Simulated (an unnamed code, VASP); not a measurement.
# AlGa3As4: VASP beside the unnamed code

File INCAR:

```
SYSTEM = AlGa3As4
ALGO = Normal ; EDIFF = 1E-7
EDIFFG = -0.005 ; ENCUT = 600
IBRION = 2 ; ISIF = 3
ISMEAR = 0 ; LASPH = .True.
LCHARG = .False. ; LREAL = .False.
LWAVE = .False. ; NELM = 60
NSW = 100 ; PREC = Accurate
SIGMA = 0.02
```

KPOINTS

```
k-points
0
Gamma
  6 6 6
  0 0 0
```

File POSCAR:

```
AlGa3As4
1.0
    5.6075202882      0.0000000000      0.0000000000
    0.0000000000      5.6075202882      0.0000000000
    0.0000000000      0.0000000000      5.6075202882
Al Ga As
1 3 4
Direct
    0.0000000000      0.0000000000      0.0000000000
    0.5000000000      0.5000000000      0.0000000000
    0.5000000000      0.0000000000      0.5000000000
    0.0000000000      0.5000000000      0.5000000000
    0.7498386645      0.7498386645      0.2501613355
    0.7498386645      0.2501613355      0.7498386645
    0.2501613355      0.7498386645      0.7498386645
    0.2501613355      0.2501613355      0.2501613355
```

Input for the unnamed code:

```yaml
crystal:
  lattice:
    - [5.6075202882, 0.0, 0.0]
    - [0.0, 5.6075202882, 0.0]
    - [0.0, 0.0, 5.6075202882]
  atoms:
    - { symbol: Al, position: [0.0, 0.0, 0.0] }
    - { symbol: Ga, position: [0.5, 0.5, 0.0] }
    - { symbol: Ga, position: [0.5, 0.0, 0.5] }
    - { symbol: Ga, position: [0.0, 0.5, 0.5] }
    - { symbol: As, position: [0.7498386645, 0.7498386645, 0.2501613355] }
    - { symbol: As, position: [0.7498386645, 0.2501613355, 0.7498386645] }
    - { symbol: As, position: [0.2501613355, 0.7498386645, 0.7498386645] }
    - { symbol: As, position: [0.2501613355, 0.2501613355, 0.2501613355] }
basis:
  ecutwfc: 420
kpoints:
  mp_grid: { grid: [6, 6, 6] }
hamiltonian:
  xc: lda
scf:
  occupations: { method: gaussian, width: 0.02 }
output:
  forces: true
  stress: true
  eigenvalues: true
relax:
  adjacent_minimum: "off"
  f_tol: 0.005
  max_steps: 80
  cell: { stress_tol: 0.05 }
```

Alike in both runs: task relaxation of cell and atoms; functional LDA; k mesh 6 × 6 × 6; occupations gaussian, width 0.02 eV; no spin polarisation.

```csv
,VASP,unnamed code
version,VASP 6.6.1,unnamed code
potentials or method,"VASP PAW LDA potentials, release 64 (Al, Ga_d, As)","scalar-relativistic, plane waves, PAW"
plane-wave cutoff (eV),600,420
valence electrons in the cell,62,102
```

```tsv
	VASP	unnamed code	unnamed code less VASP
gap on the k mesh at the Fermi level, each at its own relaxed structure (eV)	0.82	0.81	-0.011
relaxed volume (Å³/atom)	22.17	22.07	-0.098
relaxed length of the cell vector where the two differ most in proportion (Å)	5.618	5.610	-0.0083
```

LDA's correlation is that of Perdew and Zunger in VASP and of Perdew and Wang (1992) in the unnamed code. VASP's potentials hold 62 valence electrons a cell and the unnamed code's 102, so a difference there can come from the potentials and not from the codes.

Run times:

- unnamed code: 19 s of wall time on 4 threads of an Arm Neoverse V1, started by `dft run input.yaml --threads 4 --pin off --max-ram 12288MiB --backend cpu --events-out ev --progress --plain --runs-dir out`.

Each run was timed once on a shared host, so it is rough. The unnamed code's time covers its whole relaxation, of 3 steps. The unnamed code was a development build.
